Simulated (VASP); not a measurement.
Here is a VASP 6.6.1 calculation.

Contents of INCAR:

```
SYSTEM = C
PREC     = Accurate       ! precision mode
ENCUT    = 520            ! plane-wave cutoff, eV
EDIFF    = 1E-6           ! SCF threshold, eV
ISMEAR   = 0              ! smearing method
SIGMA    = 0.1            ! smearing width, eV
LREAL    = .False.        ! projectors in reciprocal space
LASPH    = .True.         ! aspherical terms in the spheres
NELM     = 120            ! most SCF steps
ALGO     = Normal         ! electronic algorithm
ISIF     = 2              ! what is computed and relaxed
LWAVE    = .False.        ! write WAVECAR
LCHARG   = .True.         ! write CHGCAR
LDIPOL   = .True.       
IDIPOL   = 3            
DIPOL    = 0.5 0.5 0.349
GGA      = PE             ! functional
IVDW     = 12             ! dispersion correction
LELF     = .True.         ! ELF
LVHAR    = .True.       
LVACPOTAV= .True.       
NBANDS   = 16             ! bands
GGA_COMPAT= .False.      
NELMDL   = -8
```

The input KPOINTS:

```
regular mesh
0
Gamma
  15 15 1
  0 0 0
```

POSCAR

```
C
1.0
    2.4657005876      0.0000000000      0.0000000000
   -1.2328502938      2.1353593470      0.0000000000
    0.0000000000      0.0000000000     17.5000000000
C
4
Direct
    0.3333333333      0.6666666667      0.2571428571
    0.6666666667      0.3333333333      0.2571428571
    1.0000000000      0.0000000000      0.4417142857
    0.6666666667      0.3333333333      0.4417142857
```

Potentials or basis: VASP PAW PBE potentials, release 64 (C).

Command:

```bash
$ cat potpaw_PBE.64/C/POTCAR > POTCAR
$ mpirun -np 1 vasp_std > vasp.out
```

(1) Predict the dispersion energy per atom.

(2) Predict the band gap on the k mesh.

Results:

(1) -0.123 eV.

(2) zero (filled and empty bands touch).

Caveat: the cell differs from its parent crystal (layers slid over each other).

Cost: the PBE+D3(BJ) single point behind this (4 atoms in its input) needed 53 s of wall time on one MPI rank of Intel Xeon 8481C. The host was shared with other jobs.
